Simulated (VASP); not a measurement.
# Si (P1) in VASP: single point with PBE

Aim: the single point of Si with PBE.

Everything below comes from runs of VASP 6.6.1. Logs are shortened: lines on timing, memory, paths and dates and some standing lists are left out, and cuts for length are marked.

## (1) The cell of the first run

The typed cell holds 4 atoms: a = 5.110 Å, b = 5.110 Å, c = 5.110 Å, α = 98.20°, β = 98.20°, γ = 135.61°.

## (2) Single point, PBE (atoms displaced along several vibrational modes)

File INCAR:

```
SYSTEM = Si
PREC = Accurate
ENCUT = 520
EDIFF = 1E-7
ISMEAR = 0
SIGMA = 0.05
LREAL = .FALSE.
LASPH = .TRUE.
NELM = 60
ALGO = Normal
ISIF = 2
LWAVE = .FALSE.
LCHARG = .FALSE.
GGA = PE
NBANDS = 16
```

File KPOINTS:

```
Automatic mesh
0
G
  10 10 10
  0 0 0
```

File POSCAR:

```
Si
1.0
   -3.3455832176      3.3455832176      1.9304179803
    3.3455832176     -3.3455832176      1.9304179803
    3.3455832176      3.3455832176     -1.9304179803
Si
4
Direct
    0.1541027854      0.1630698318      0.3482539688
    0.8279631218      0.8369301682      0.6338119383
    0.1875775540      0.8213894924      0.0089670464
    0.8303565388      0.1786105076      0.0089670464
```

Potentials or basis: VASP PAW PBE potentials, release 64 (Si).

Launch:

```sh
> cat potpaw_PBE.64/Si/POTCAR > POTCAR
> mpirun -np 1 vasp_std > vasp.out
```

OUTCAR:

```text
SYSTEM = Si
   PREC = Accurate
   ENCUT = 520
   EDIFF = 1E-7
   ISMEAR = 0
   LREAL = .FALSE.
   LASPH = .TRUE.
   NELM = 60
   ISIF = 2
   GGA = PE

 ion  position               nearest neighbor table
   1  0.154  0.163  0.348-   2 2.26   4 2.27   3 2.39   2 2.46
   2  0.828  0.837  0.634-   1 2.26   4 2.39   1 2.46   3 2.51
   3  0.188  0.821  0.009-   4 2.36   4 2.36   1 2.39   2 2.51
   4  0.830  0.179  0.009-   1 2.27   3 2.36   3 2.36   2 2.39

  LATTYP: Found a body centered tetragonal cell.
 ALAT       =     6.6911664352
 C/A-ratio  =     0.5770049210

  Lattice vectors:

 A1 = (  -3.3455832176,   3.3455832176,   1.9304179803)
 A2 = (   3.3455832176,  -3.3455832176,   1.9304179803)
 A3 = (   3.3455832176,   3.3455832176,  -1.9304179803)

Analysis of symmetry for initial positions (statically):
=====================================================================
 Subroutine PRICEL returns:
 Original cell was already a primitive cell.

 Routine SETGRP: Setting up the symmetry group for a
 body centered tetragonal supercell.

 Subroutine GETGRP returns: Found  1 space group operations
 (whereof  1 operations were pure point group operations)
 out of a pool of 16 trial point group operations.

The static configuration has the point symmetry C_1 .

Analysis of symmetry for dynamics (positions and initial velocities):
=====================================================================
 Subroutine PRICEL returns:
 Original cell was already a primitive cell.

 Routine SETGRP: Setting up the symmetry group for a
 body centered tetragonal supercell.

 Subroutine GETGRP returns: Found  1 space group operations
 (whereof  1 operations were pure point group operations)
 out of a pool of 16 trial point group operations.

The dynamic configuration has the point symmetry C_1 .

 Subroutine INISYM returns: Found  1 space group operations
 (whereof  1 operations are pure point group operations),
 and found     1 'primitive' translations

----------------------------------------------------------------------------------------

                                     Primitive cell

  volume of cell :      86.4281

  direct lattice vectors                    reciprocal lattice vectors
    -3.345583218  3.345583218  1.930417980     0.000000000  0.149450774  0.259011263
     3.345583218 -3.345583218  1.930417980     0.149450774  0.000000000  0.259011263
     3.345583218  3.345583218 -1.930417980     0.149450774  0.149450774  0.000000000

  length of vectors
     5.110026195  5.110026195  5.110026195     0.299035731  0.299035731  0.211355311

  position of ions in fractional coordinates (direct lattice)
     0.154102785  0.163069832  0.348253969
     0.827963122  0.836930168  0.633811938
     0.187577554  0.821389492  0.008967046
     0.830356539  0.178610508  0.008967046

  ion indices of the primitive-cell ions
   primitive index   ion index
                 1           1
                 2           2
                 3           3
                 4           4

----------------------------------------------------------------------------------------

 KPOINTS: Automatic mesh

Automatic generation of k-mesh.
 Grid dimensions read from file:
 generate k-points for:   10   10   10

 Generating k-lattice:

  Cartesian coordinates                     Fractional coordinates (reciprocal lattice)
     0.000000000  0.014945077  0.025901126     0.100000000  0.000000000  0.000000000
     0.014945077  0.000000000  0.025901126     0.000000000  0.100000000  0.000000000
     0.014945077  0.014945077  0.000000000     0.000000000  0.000000000  0.100000000

  Length of vectors
     0.029903573  0.029903573  0.021135531

  Shift w.r.t. Gamma in fractional coordinates (k-lattice)
     0.000000000  0.000000000  0.000000000

 Subroutine IBZKPT returns following result:
 ===========================================

 Found    504 irreducible k-points:

 Following reciprocal coordinates:
            Coordinates               Weight
  0.000000  0.000000  0.000000      1.000000
  0.100000 -0.000000  0.000000      2.000000
  0.100000 -0.000000 -0.100000      2.000000
 -0.000000  0.100000 -0.100000      2.000000
 -0.000000  0.100000  0.000000      2.000000
  0.200000 -0.000000  0.000000      2.000000
[... 16 lines left out ...]
  0.200000 -0.000000 -0.100000      2.000000
  0.100000  0.100000 -0.200000      2.000000
 [... further k-points ...]
   k-points           NKPTS =    504   k-points in BZ     NKDIM =    504   number of bands    NBANDS=     16
   number of dos      NEDOS =    301   number of ions     NIONS =      4
   total plane-waves  NPLWV =  64000
   dimension x,y,z NGX =    40 NGY =   40 NGZ =   40
   dimension x,y,z NGXF=    80 NGYF=   80 NGZF=   80
   ions per type =               4
   NGX,Y,Z   is equivalent  to a cutoff of  13.01, 13.01, 13.01 a.u.
   NGXF,Y,Z  is equivalent  to a cutoff of  26.03, 26.03, 26.03 a.u.
 SYSTEM =  Si
   PREC   = accura    normal or accurate (medium, high low for compatibility)
   ISTART =      0    job   : 0-new  1-cont  2-samecut
   ICHARG =      2    charge: 1-file 2-atom 10-const
   ISPIN  =      1    spin polarized calculation?
   LNONCOLLINEAR =      F non collinear calculations
   LSORBIT =      F    spin-orbit coupling
   LASPH  =      T    aspherical Exc in radial PAW
   ENCUT  =  520.0 eV  38.22 Ry    6.18 a.u.   9.50  9.50  9.50*2*pi/ulx,y,z
   NELM   =     60;   NELMIN=  2; NELMDL= -5     # of ELM steps
   EDIFF  = 0.1E-06   stopping-criterion for ELM
   LREAL  =      F    real-space projection
   EDIFFG = 0.1E-05   stopping-criterion for IOM
   NSW    =      0    number of steps for IOM
   IBRION =     -1    ionic relax: 0-MD 1-quasi-New 2-CG
   NFREE  =      0    steps in history (QN), initial steepest desc. (CG)
   ISIF   =      2    stress and relaxation
   ISYM   =      2    0-nonsym 1-usesym 2-fastsym
   POTIM  = 0.5000    time-step for ionic-motion
   TEBEG  =    0.0;   TEEND  =   0.0 temperature during run
   PSTRESS=    0.0 pullay stress
   NELECT =      16.0000    total number of electrons
   NUPDOWN=      -1.0000    fix difference up-down
   EMIN   =  10.00;   EMAX   =-10.00  energy-range for DOS
   EFERMI =   0.00;   METHOD = LEGACY
   ISMEAR =     0;   SIGMA  =   0.05  broadening in eV -4-tet -1-fermi 0-gaus
   EFERMI_NEDOS =   21; number of points for ismear=-14 and -15
   IALGO  =     38    algorithm
   IMIX   =      4    mixing-type and parameters
     AMIX     =   0.40;   BMIX     =  1.00
     AMIX_MAG =   1.60;   BMIX_MAG =  1.00
  volume/ion in A,a.u.               =      21.61       145.81
  Fermi-wavevector in a.u.,A,eV,Ry     =   0.933032  1.763175 11.844531  0.870548
  Thomas-Fermi vector in A             =   2.059691
   LORBIT       =      0    0 simple, 1 ext, 2 COOP (PROOUT), +10 PAW based schemes
   GGA     = PE    functional components
   LHFCALC =     F    Hartree Fock is set to
   AEXX    =    0.0000 exact exchange contribution
   IVDW    =     0    specifies the selected vdW correction
   LEPSILON=     F    determine dielectric tensor
   LRPA    =     F    only Hartree local field effects (RPA)
 non-spin polarized calculation
 Gauss-broadening in eV      SIGMA  =   0.05
  energy-cutoff  :      520.00
  volume of cell :       86.43
 maximum number of plane-waves:      2361
 NGX is ok and might be reduce to    40

 number of electron      16.0000000 magnetization

 Free energy of the ion-electron system (eV)
  ---------------------------------------------------
  ext. energy  EPLUGINS =         0.00000000
  ---------------------------------------------------
  free energy    TOTEN  =       -21.09613217 eV

  energy without entropy =      -21.09612399  energy(sigma->0) =      -21.09612808

 E-fermi :   5.5346     XC(G=0):  -9.0197

 val. band max:        5.4630927827   @ k =   0.5000   0.5000   0.5000
 cond. band min:       5.6252680785   @ k =  -0.2000  -0.1000   0.2000
 fundamental gap:      0.1621752958
 Fermi energy:         5.5345566361

 k-point     1 :       0.0000    0.0000    0.0000
  band No.  band energies     occupation
      1      -6.6786      2.00000
      2      -2.5258      2.00000
      3      -0.2905      2.00000
      4      -0.2389      2.00000
      5       1.5460      2.00000
      6       3.8001      2.00000
[... 8 lines left out ...]
     15      10.8251      0.00000
     16      12.1794      0.00000

 k-point     2 :       0.1000   -0.0000    0.0000
  band No.  band energies     occupation
      1      -6.5715      2.00000
      2      -2.5412      2.00000
      3      -0.3778      2.00000
      4      -0.1471      2.00000
      5       1.6205      2.00000
      6       3.2178      2.00000
[... 8 lines left out ...]
     15      10.4018      0.00000
     16      12.7338      0.00000

 k-point     3 :       0.1000   -0.0000   -0.1000
  band No.  band energies     occupation
      1      -6.5686      2.00000
      2      -2.5552      2.00000
      3      -0.4476      2.00000
      4      -0.0683      2.00000
      5       1.6525      2.00000
      6       3.2071      2.00000
[... 8 lines left out ...]
     15      10.3229      0.00000
     16      12.7355      0.00000

 k-point     4 :      -0.0000    0.1000   -0.1000
  band No.  band energies     occupation
      1      -6.5686      2.00000
      2      -2.5567      2.00000
      3      -0.4132      2.00000
      4      -0.1074      2.00000
      5       1.6588      2.00000
      6       3.2179      2.00000
[... 8 lines left out ...]
     15      10.3214      0.00000
     16      12.7362      0.00000
[... 324 lines left out ...]
 k-point    22 :       0.1000    0.1000    0.0000
  band No.  band energies     occupation
      1      -6.3091      2.00000
      2      -2.3654      2.00000
      3      -0.4286      2.00000
      4      -0.3079      2.00000
      5       1.4984      2.00000
      6       2.4156      2.00000
[... 8 lines left out ...]
     15      10.0629      0.00000
     16      12.7785      0.00000

 k-point    23 :       0.2000   -0.0000   -0.1000
  band No.  band energies     occupation
      1      -6.3028      2.00000
      2      -2.4010      2.00000
      3      -0.4886      2.00000
      4      -0.2417      2.00000
      5       1.6004      2.00000
      6       2.3749      2.00000
[... 8 lines left out ...]
     15      10.0678      0.00000
     16      12.6289      0.00000

 k-point    24 :       0.1000    0.1000   -0.2000
  band No.  band energies     occupation
      1      -6.2961      2.00000
      2      -2.4465      2.00000
      3      -0.4340      2.00000
      4      -0.2734      2.00000
      5       1.6895      2.00000
      6       2.3876      2.00000
[... 8 lines left out ...]
     15       9.9407      0.00000
     16      12.5037      0.00000

 [... further k-points ...]
[... 5 lines left out ...]
  --------------------------------------------------------------------------------------
  -------------------------------------------------------------------------------------
  Total       -0.0269279      0.9002541      0.2629515      0.1162627     -0.8553064     -0.8285384
  in kB       -0.4991809     16.6886294      4.8745127      2.1552419    -15.8554027    -15.3591853
  external PRESSURE =       7.0213204 kB  Pullay stress =       0.0000000 kB

 VOLUME and BASIS-vectors are now :
 -----------------------------------------------------------------------------
  energy-cutoff  :      520.00
  volume of cell :       86.43
      direct lattice vectors                 reciprocal lattice vectors
    -3.345583218  3.345583218  1.930417980     0.000000000  0.149450774  0.259011263
     3.345583218 -3.345583218  1.930417980     0.149450774  0.000000000  0.259011263
     3.345583218  3.345583218 -1.930417980     0.149450774  0.149450774  0.000000000

 POSITION                                       TOTAL-FORCE (eV/Angst)
 -----------------------------------------------------------------------------------
      1.19511      1.13511     -0.06000        -0.172375      1.015097      1.419661
      2.15047      2.09047      1.99042         0.170569      0.896836     -1.449059
      2.15047     -2.09047      1.93042         0.026464     -0.750882      0.005712
     -2.15047      2.21047      1.93042        -0.024657     -1.161051      0.023687
 -----------------------------------------------------------------------------------
    total drift:                                0.000105     -0.000003     -0.000018

  FREE ENERGIE OF THE ION-ELECTRON SYSTEM (eV)
  ---------------------------------------------------
  free  energy   TOTEN  =       -21.0961321697 eV

  energy  without entropy=      -21.0961239926  energy(sigma->0) =      -21.09612808
```

Wall time 20 min (1 thread of Intel Xeon 8259CL, shared host); peak memory 0.57 GiB.

What came out:

* Free energy: -21.0961 eV
* Pressure: 0.7 GPa
* Largest force: 1.754 eV/Å
* Band gap on the k mesh: 0.16 eV (least direct gap 0.25 eV)

Forces in eV/Å, atoms in the order of the input:
```
Si  -0.172  1.015  1.420
Si   0.171  0.897 -1.449
Si   0.026 -0.751  0.006
Si  -0.025 -1.161  0.024
```

Stress tensor (GPa, compression positive):
```
-0.05  0.22 -1.54
 0.22  1.67 -1.59
-1.54 -1.59  0.49
```

Caveat: the cell differs from its parent crystal (atoms displaced along several vibrational modes); forces of over 1 eV/Å act on the atoms, so gaps and moduli don't describe the material at rest. A k mesh can miss the band edges.
